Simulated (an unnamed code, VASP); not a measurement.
## Two plane-wave programs on BiTe

File INCAR:

```
ALGO = Normal
EDIFF = 1E-7
ENCUT = 520
GGA = PS
ISIF = 2
ISMEAR = 0
LASPH = True
LCHARG = False
LREAL = False
LWAVE = False
NBANDS = 18
NELM = 80
PREC = Accurate
SIGMA = 0.15
```

File KPOINTS:

```
k-points
0
Gamma
  16 16 16
```

The input POSCAR:

```
BiTe
1.0
   -0.0959146150      3.1971538327      3.1971538327
    3.1971538327     -0.0959146150      3.1971538327
    3.1012392177      3.1012392177      0.0000000000
Bi Te
1 1
Direct
    0.0000000000      0.0000000000      0.0000000000
    0.5000000000      0.5000000000      0.5000000000
```

Input for the unnamed code:

```yaml
crystal:
  lattice:
    - [-0.095914615, 3.1971538327, 3.1971538327]
    - [3.1971538327, -0.095914615, 3.1971538327]
    - [3.1012392177, 3.1012392177, 0.0]
  atoms:
    - { symbol: Bi, position: [0.0, 0.0, 0.0] }
    - { symbol: Te, position: [0.5, 0.5, 0.5] }
basis:
  ecutwfc: 420
kpoints:
  mp_grid: { grid: [16, 16, 16] }
hamiltonian:
  xc: pbesol
scf:
  occupations: { method: gaussian, width: 0.15 }
output:
  forces: true
  stress: true
  eigenvalues: true
```

Change from the starting cell: strain -0.0600 x Voigt [0, 0, 0, 0, 0, 1], atoms carried along.

Alike in both runs: task single point; functional PBEsol; k mesh 16 × 16 × 16; occupations gaussian, width 0.15 eV; no spin polarisation.

|  | VASP | unnamed code |
| --- | --- | --- |
| version | VASP 6.6.1 | unnamed code |
| potentials or method | VASP PAW PBE potentials, release 64 (Bi_d, Te) | scalar-relativistic, plane waves, PAW |
| plane-wave cutoff (eV) | 520 | 420 |
| valence electrons in the cell | 21 | 31 |

|  | VASP | unnamed code | unnamed code less VASP |
| --- | --- | --- | --- |
| gap on the k mesh at the Fermi level (eV) | none | none | - |
| pressure (GPa) | 0.0 | 0.0 | +0.02 |
| traceless stress, the component that is largest in VASP (GPa) | -0.11 | -0.11 | 0.000 |

VASP's potentials were made for PBE, not for PBEsol. A gap of «none» marks a metal or a gap that the smearing closes. The functional is the same, so the differences come from potentials, cutoffs and numerics. VASP's potentials hold 21 valence electrons a cell and the unnamed code's 31, so a difference there can come from the potentials and not from the codes.

Neither program's run includes spin-orbit coupling.

Time and hardware:

|  | unnamed code | VASP |
| --- | --- | --- |
| wall time | 47 s | not given |
| run on | 1 thread | 1 core |
| processor | Arm Neoverse V1 | Intel Xeon 6975P-C (Granite Rapids) |
| launch command | `dft run input.yaml --threads 1 --pin off --max-ram 2560MiB --backend cpu --events-out ev --progress --plain --runs-dir out` | `mpirun -np 1 vasp_std > vasp.out` |

Each run was timed once on a shared host, so it is rough. A time includes anything else that the run computed. The unnamed code was a development build. These times show the scale of the cost.
